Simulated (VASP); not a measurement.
Set up this calculation in VASP 6.6.1, as the native input.

| Property | Result |
| --- | --- |
| Task | single point |
| Functional | PBE |
| Potentials or basis | VASP PAW PBE potentials, release 64 (Mn_pv) |
| Cutoff | 520 eV |
| k mesh | 55 × 55 × 55 |
| Occupations | fermi-dirac, width 0.0612256 eV |
| Spin | no spin polarisation |
| Dipole correction | no |
| Further INCAR settings | ALGO = Normal; EDIFF = 1e-06; NBANDS = 12 |

The structure of Mn lies in POSCAR:

```
Mn
1.0
   -1.4011211675      1.4011211675      1.4011211675
    1.4011211675     -1.4011211675      1.4011211675
    1.4011211675      1.4011211675     -1.4011211675
Mn
1
Direct
    0.0000000000      0.0000000000      0.0000000000
```

This isn't the form of Mn at room conditions, which is a 58-atom cubic cell.

These files were run (other wordings do the same):

INCAR

```
ALGO = Normal
EDIFF = 1E-6
ENCUT = 520
GGA = PE
ISIF = 2
ISMEAR = -1
LASPH = T
LCHARG = T
LELF = T
LREAL = F
LVHAR = T
LWAVE = F
NBANDS = 12
NELM = 60
PREC = Accurate
SIGMA = 0.06122561905347299
```

KPOINTS

```
k-points
0
Gamma
  55 55 55
```

Potentials or basis: VASP PAW PBE potentials, release 64 (Mn_pv).

Run with:

```console
$ cat potpaw_PBE.64/Mn_pv/POTCAR > POTCAR
$ mpirun -np 1 vasp_std > vasp.out
```

It gave:

```json
{"Pressure": "-5.5 GPa", "Band gap on the k mesh": "zero (an odd number of electrons rules out a gap without spin polarisation)"}
```

Caveat: the cell stands under tension; the run has no spin polarisation.

Run time: 4.9 min on 1 thread of Oxide Virtual Turin-like Processor, on a shared host, peak memory 0.57 GiB.
